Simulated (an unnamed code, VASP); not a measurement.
**One calculation of W, two programs**

Contents of INCAR:

```
SYSTEM = W
PREC = Accurate
ENCUT = 520
EDIFF = 1E-7
ISMEAR = 1
SIGMA = 0.2
LREAL = .False.
LASPH = .True.
NELM = 100
ALGO = Normal
ISIF = 2
LWAVE = .False.
LCHARG = .False.
LDIPOL = .True.
IDIPOL = 3
DIPOL = 0.5 0.5 0.500
GGA = PE
NBANDS = 43
```

The input KPOINTS:

```
Automatic mesh
0
Gamma
  13 13 1
  0 0 0
```

POSCAR

```
W
1.0
    2.7570426608      0.0000000000      0.0000000000
   -0.9190142203      2.5993647487      0.0000000000
    0.0000000000      0.0000000000     24.0044636241
W
5
Direct
    0.5000000000      0.5000000000      0.3124418907
    0.0000000000      0.0000000000      0.4062209454
    0.5000000000      0.5000000000      0.5000000000
    0.0000000000      0.0000000000      0.5937790546
    0.5000000000      0.5000000000      0.6875581093
```

Input for the unnamed code:

```yaml
crystal:
  lattice:
    - [2.7570426608, 0.0, 0.0]
    - [-0.9190142203, 2.5993647487, 0.0]
    - [0.0, 0.0, 24.0044636241]
  atoms:
    - { symbol: W, position: [0.5, 0.5, 0.3124418907] }
    - { symbol: W, position: [0.0, 0.0, 0.4062209454] }
    - { symbol: W, position: [0.5, 0.5, 0.5] }
    - { symbol: W, position: [0.0, 0.0, 0.5937790546] }
    - { symbol: W, position: [0.5, 0.5, 0.6875581093] }
basis:
  ecutwfc: 420
kpoints:
  mp_grid: { grid: [13, 13, 1] }
hamiltonian:
  xc: pbe
scf:
  occupations: { method: methfessel_paxton, width: 0.2 }
output:
  forces: true
  stress: true
  eigenvalues: true
efield:
  axis: 3
  dipole_correction: true
  ramp_width: 0.04
```

Alike in both runs: task single point; functional PBE; k mesh 13 × 13 × 1; occupations methfessel-paxton of order 1, width 0.2 eV; no spin polarisation.

```csv
,VASP,unnamed code
version,VASP 6.6.1,unnamed code
potentials or method,"VASP PAW PBE potentials, release 64 (W_sv)","scalar-relativistic, plane waves, PAW"
plane-wave cutoff (eV),520,420
valence electrons in the cell,70,70
```

VASP gave:

```
gap on the k mesh at the Fermi level (eV) : none
rms of the force components (eV/Å)        : 0.328
```

Which values does the unnamed code return?

gap on the k mesh at the Fermi level (eV): none; rms of the force components (eV/Å): 0.332.

Atom by atom the forces differ by 0.009 eV/Å (rms over components). A gap of «none» marks a metal or a gap that the smearing closes.

Spin-orbit coupling is off throughout.

How long it took:

- unnamed code: 16 s of wall time on 1 thread of an Intel Xeon 6975P-C (Granite Rapids), started by `dft run input.yaml --threads 1 --pin off --max-ram 2560MiB --backend cpu --events-out ev --progress --plain --runs-dir out`.

Each run was timed once on a shared host, so it is rough. A time includes anything else that the run computed. The unnamed code was a development build.
